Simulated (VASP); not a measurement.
Set up this calculation in VASP 6.6.1, as the native input.

```
Task                   : single point
Functional             : PBEsol
Potentials or basis    : VASP PAW PBE potentials, release 64 (W_sv, Si)
Cutoff                 : 500 eV
k mesh                 : 10 × 10 × 7
Occupations            : gaussian, width 0.1 eV
Spin                   : no spin polarisation
Dipole correction      : no
Further INCAR settings : ALGO = Normal; EDIFF = 1e-06; NBANDS = 43
```

The structure of Si2W lies in POSCAR:

```
Si2W
1.0
    4.5758722962      0.0000000000      0.0000000000
   -2.2879361481      3.9628216530      0.0000000000
    0.0000000000      0.0000000000      6.6035806077
W Si
3 6
Direct
    0.5000000000      0.0000000000      0.5000000000
    0.5000000000      0.5000000000      0.8333333333
    0.0000000000      0.5000000000      0.1666666667
    0.1638058656      0.3276117312      0.5000000000
    0.8361941344      0.1638058656      0.8333333333
    0.6723882688      0.8361941344      0.1666666667
    0.8361941344      0.6723882688      0.5000000000
    0.1638058656      0.8361941344      0.8333333333
    0.3276117312      0.1638058656      0.1666666667
```

One way to write it, as run:

INCAR

```
  PREC = Accurate
  ENCUT = 500
  EDIFF = 1E-6
  ISMEAR = 0
  SIGMA = 0.1
  LREAL = False
  LASPH = True
  NELM = 120
  ALGO = Normal
  ISIF = 2
  LWAVE = False
  LCHARG = False
  GGA = PS
  NBANDS = 43
  GGA_COMPAT = False
```

KPOINTS

```
Automatic mesh
0
Gamma
  10 10 7
```

Potentials or basis: VASP PAW PBE potentials, release 64 (W_sv, Si).

Launch:

```sh
$ cat potpaw_PBE.64/W_sv/POTCAR potpaw_PBE.64/Si/POTCAR > POTCAR
$ mpirun -np 1 vasp_std > vasp.out
```

Results of the run:

- Pressure: 0.3 GPa
- Band gap on the k mesh: 0.05 eV (least direct gap 0.69 eV)

Caveat: the PAW data sets were made with another functional, which shifts forces and pressure a little; spin-orbit coupling is left out, which moves the levels of the heavy elements.

Wall time 7.8 min on 1 thread of Oxide Virtual Turin-like Processor (shared host), peak memory 0.33 GiB.
